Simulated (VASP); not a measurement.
Write the native input for VASP 6.6.1 that does the following.

- Task: single point
- Functional: PBEsol
- Potentials or basis: VASP PAW PBE potentials, release 64 (Cd, Te, Se)
- Cutoff: 400 eV
- k mesh: 1 × 1 × 1, shifted
- Occupations: fermi-dirac, width 0.1896 eV
- Spin: no spin polarisation
- Dipole correction: no
- Further INCAR settings: ALGO = Normal; EDIFF = 1e-06; NBANDS = 86; ISYM = 0

The structure of Cd4Te3Se lies in POSCAR:

```
Cd4Te3Se
1.0
    8.6414990000      0.0324630000      0.1037470000
    0.0324630000      8.2484300000      0.2550010000
    0.1037470000      0.2550010000      8.4862870000
Cd Te Se
8 6 2
Direct
    0.6144381543      0.7289954799      0.9295779542
    0.6156324101      0.6637488751      0.4544985761
    0.2835100203      0.2752678291      0.3757161541
    0.8978760940      0.1774648181      0.0753138967
    0.8578313115      0.5177409929      0.7596475472
    0.2879518037      0.0959575737      0.9296625941
    0.4720108377      0.1520364784      0.6373028437
    0.1795644814      0.7536130869      0.9228042409
    0.7373311500      0.2140449738      0.7872715621
    0.0624127707      0.9167146060      0.2057389434
    1.0016907916      0.5037550444      0.3570766043
    0.2975264606      0.4001795736      0.7601507386
    0.7153966607      0.9342734165      0.2147450454
    0.4543874600      0.5802296876      0.1886630176
    0.2973740164      0.8975338361      0.4935091533
    0.6681090501      0.8958993525      0.7056563677
```

One way to write it, as run:

INCAR

```
SYSTEM = Cd4Te3Se
ALGO = Normal
EDIFF = 1E-6
ENCUT = 400
GGA = PS
GGA_COMPAT = .FALSE.
ISIF = 2
ISMEAR = -1
ISYM = 0
LASPH = .TRUE.
LCHARG = .FALSE.
LREAL = .FALSE.
LWAVE = .FALSE.
NBANDS = 86
NELM = 120
PREC = Accurate
SIGMA = 0.1896
```

KPOINTS

```
Automatic mesh
0
Gamma
  1 1 1
  0.25 0.25 0.25
```

Potentials or basis: VASP PAW PBE potentials, release 64 (Cd, Te, Se).

The run is started by

```sh
$ cat potpaw_PBE.64/Cd/POTCAR potpaw_PBE.64/Te/POTCAR potpaw_PBE.64/Se/POTCAR > POTCAR
$ mpirun -np 1 vasp_std > vasp.out
```

Results of the run:

```
Pressure      : -2.2 GPa
Largest force : 2.872 eV/Å
```

Caveat: the k points lie up to 0.76 Å⁻¹ apart; the atoms stand as in a frame of molecular dynamics; the PAW data sets were made with another functional, which shifts forces and pressure a little.

Wall time 2.2 min on 1 thread of Intel Xeon 8481C, on a shared host, peak memory 0.4 GiB.
